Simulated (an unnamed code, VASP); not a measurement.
## One calculation of Al3BSb4, two programs

```xyz
8
Lattice="4.1982 0.0000 0.0000 0.0000 4.2233 5.9945 0.0000 -4.2233 5.9945" Properties=species:S:1:pos:R:3 pbc="T T T"
B     0.0000    0.0000   -0.0186
Al    2.0991   -2.1155    3.0025
Al    2.0991    2.1155    3.0025
Al    0.0000    0.0000    5.9664
Sb    2.0991    0.0000    1.3019
Sb    0.0000   -2.2929    4.6158
Sb    0.0000    2.2929    4.6158
Sb    2.0991    0.0000    7.4861
```

Alike in both runs: task single point; functional HSE06; k mesh 4 × 2 × 2; occupations fermi-dirac, width 0.02 eV; no spin polarisation.

|  | VASP | unnamed code |
| --- | --- | --- |
| version | VASP 6.6.1 | unnamed code |
| potentials or method | VASP PAW PBE potentials, release 64 (B, Al, Sb) | plane waves, PAW |
| plane-wave cutoff (eV) | 420 | 420 |
| valence electrons in the cell | 32 | 72 |

```tsv
	VASP	unnamed code	unnamed code less VASP
rms of the force components (eV/Å)	0.039	0.043	+0.0038
```

Atom by atom the forces differ by 0.008 eV/Å (rms over components). VASP's potentials hold 32 valence electrons a cell and the unnamed code's 72, so a difference there can come from the potentials and not from the codes. The unnamed code's warnings: stress exchange threshold loose, stress scf threshold loose.

The k mesh is coarse, so the values compare programs but aren't converged. Neither program's run includes spin-orbit coupling.

Time and hardware:

- unnamed code: 84 s of wall time on 4 threads of an Arm Neoverse V2, started by `dft run input.yaml --threads 4 --pin off --max-ram 6451MiB --backend cpu --events-out ev --progress --plain --runs-dir out`.

Each run was timed once on a host shared with other jobs, which can slow it. A run may also have computed things that aren't shown. The unnamed code was a development build. These times show the scale of the cost.
